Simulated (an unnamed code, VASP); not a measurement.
**Two plane-wave programs on BaNbI6**

Contents of INCAR:

```
PREC     = Accurate       # precision mode
ENCUT    = 600            # plane-wave cutoff, eV
EDIFF    = 1E-6           # SCF threshold, eV
ISMEAR   = 0              # smearing method
SIGMA    = 0.1            # smearing width, eV
LREAL    = False          # projectors in reciprocal space
LASPH    = True           # aspherical terms in the spheres
NELM     = 60             # most SCF steps
ALGO     = Fast           # electronic algorithm
ISIF     = 3              # what is computed and relaxed
LWAVE    = False          # write WAVECAR
LCHARG   = False          # write CHGCAR
GGA      = PE             # functional
IBRION   = 2              # ionic algorithm
NSW      = 90             # ionic steps
EDIFFG   = -0.04          # ionic threshold
```

KPOINTS

```
Automatic mesh
0
Gamma
  4 4 4
```

File POSCAR:

```
BaNbI6
1.0
    0.0000000000      6.2096375598      6.2096375598
    6.2096375598      0.0000000000      6.2096375598
    6.2096375598      6.2096375598      0.0000000000
Ba Nb I
1 1 6
Direct
    0.0000000000      0.0000000000      0.0000000000
    0.5000000000      0.5000000000      0.5000000000
    0.7251010567      0.2748989433      0.2748989433
    0.2748989433      0.7251010567      0.2748989433
    0.2748989433      0.2748989433      0.7251010567
    0.2748989433      0.7251010567      0.7251010567
    0.7251010567      0.2748989433      0.7251010567
    0.7251010567      0.7251010567      0.2748989433
```

Input for the unnamed code:

```yaml
crystal:
  lattice:
    - [0.0, 6.2096375598, 6.2096375598]
    - [6.2096375598, 0.0, 6.2096375598]
    - [6.2096375598, 6.2096375598, 0.0]
  atoms:
    - { symbol: Ba, position: [0.0, 0.0, 0.0] }
    - { symbol: Nb, position: [0.5, 0.5, 0.5] }
    - { symbol: I, position: [0.7251010567, 0.2748989433, 0.2748989433] }
    - { symbol: I, position: [0.2748989433, 0.7251010567, 0.2748989433] }
    - { symbol: I, position: [0.2748989433, 0.2748989433, 0.7251010567] }
    - { symbol: I, position: [0.2748989433, 0.7251010567, 0.7251010567] }
    - { symbol: I, position: [0.7251010567, 0.2748989433, 0.7251010567] }
    - { symbol: I, position: [0.7251010567, 0.7251010567, 0.2748989433] }
basis:
  ecutwfc: 420
kpoints:
  mp_grid: { grid: [4, 4, 4] }
hamiltonian:
  xc: pbe
scf:
  occupations: { method: gaussian, width: 0.1 }
  lower_state_search: "off"
output:
  forces: true
  stress: true
  eigenvalues: true
relax:
  adjacent_minimum: "off"
  f_tol: 0.04
  max_steps: 70
  cell: { stress_tol: 0.4 }
```

Alike in both runs: task relaxation of cell and atoms; functional PBE; k mesh 4 × 4 × 4; occupations gaussian, width 0.1 eV; no spin polarisation.

```csv
,VASP,unnamed code
version,VASP 6.6.1,unnamed code
potentials or method,"VASP PAW PBE potentials, release 64 (Ba_sv, Nb_sv, I)","scalar-relativistic, plane waves, PAW"
plane-wave cutoff (eV),600,420
valence electrons in the cell,65,125
```

|  | VASP | unnamed code | unnamed code less VASP |
| --- | --- | --- | --- |
| gap on the k mesh at the Fermi level, each at its own relaxed structure (eV) | none | none | - |
| relaxed volume (Å³/atom) | 59.86 | 59.86 | 0.000 |
| relaxed length of the cell vector where the two differ most in proportion (Å) | 8.782 | 8.782 | 0.0000 |

A gap of «none» marks a metal or a gap that the smearing closes. VASP's potentials hold 65 valence electrons a cell and the unnamed code's 125, so a difference there can come from the potentials and not from the codes.

Spin-orbit coupling is off throughout. Noted on VASP's run: the relaxation stopped at its first step, so nothing moved.

Time and hardware:

- unnamed code: 39 s of wall time on 1 thread of an AMD EPYC 7R43 (Zen 3), started by `dft run input.yaml --threads 1 --pin off --max-ram 2048MiB --backend cpu --events-out ev --progress --plain --runs-dir out`.

Each time is that of a single run on a host shared with other jobs, which can slow it. The unnamed code's time covers its whole relaxation, of 2 steps. The unnamed code was a development build. These times show the scale of the cost.
